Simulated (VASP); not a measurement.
## NaTmI4: single point with PBE

Crystal: NaTmI4.

```
Na Tm I
1.0
     0.00000    4.93480    4.93480
     4.93480    0.00000    4.93480
     4.93480    4.93480    0.00000
Na Tm I
1 1 4
Direct
  0.25000 0.25000 0.25000
  0.00000 0.00000 0.00000
  0.62487 0.12538 0.62487
  0.62487 0.62487 0.12538
  0.62487 0.62487 0.62487
  0.12538 0.62487 0.62487
```

The cell was built from a structure type or drawn by symmetry, and may not be a known phase.

```yaml
Program: VASP 6.6.1
Task: single point
Functional: PBE
Potentials_or_basis: VASP PAW PBE potentials, release 64 (Na_pv, Tm_3, I), 4f in core
Cutoff: 500 eV
k_mesh: 4 × 4 × 4
Occupations: gaussian, width 0.1 eV
Spin: no spin polarisation
Dipole_correction: no
Mended: yes
Further_INCAR_settings: ALGO = Normal; EDIFF = 1e-06; NBANDS = 31
```

The pressure is 0.7 GPa. The largest force is 0.052 eV/Å and the band gap on the k mesh is zero (bands 22 and 23 overlap by 0.25 eV).

Forces in eV/Å, atoms in the order of the input:
```
Na   0.000  0.000  0.000
Tm   0.000  0.000  0.000
I   -0.030  0.030 -0.030
I   -0.030 -0.030  0.030
I    0.030  0.030  0.030
I    0.030 -0.030 -0.030
```

Levels at points of the mesh, in eV from the Fermi level:
| k point | band 19 | band 20 | band 21 | band 22 | band 23 | band 24 |
| --- | --- | --- | --- | --- | --- | --- |
| (0.00, 0.00, 0.00) | -0.59 | -0.59 | 0.23 | 0.23 | 0.23 | 0.75 |
| (0.50, 0.00, 0.00) | -2.34 | -0.57 | -0.41 | 0.05 | 0.05 | 0.31 |
| (0.50, 0.50, 0.00) | -2.30 | -2.22 | -0.03 | -0.03 | 0.20 | 0.72 |

It took 57 s on 1 thread of AMD EPYC 9R45 96-Core Processor (Zen 5), on a shared host, peak memory 0.38 GiB.

Caveat: spin-orbit coupling is left out, which moves the levels of the heavy elements; the 4f electrons are frozen in the core, so they carry no moment and show no levels; the run has no spin polarisation. Spin polarisation is off, so any magnetic state and its effect on volume and gap are missing.
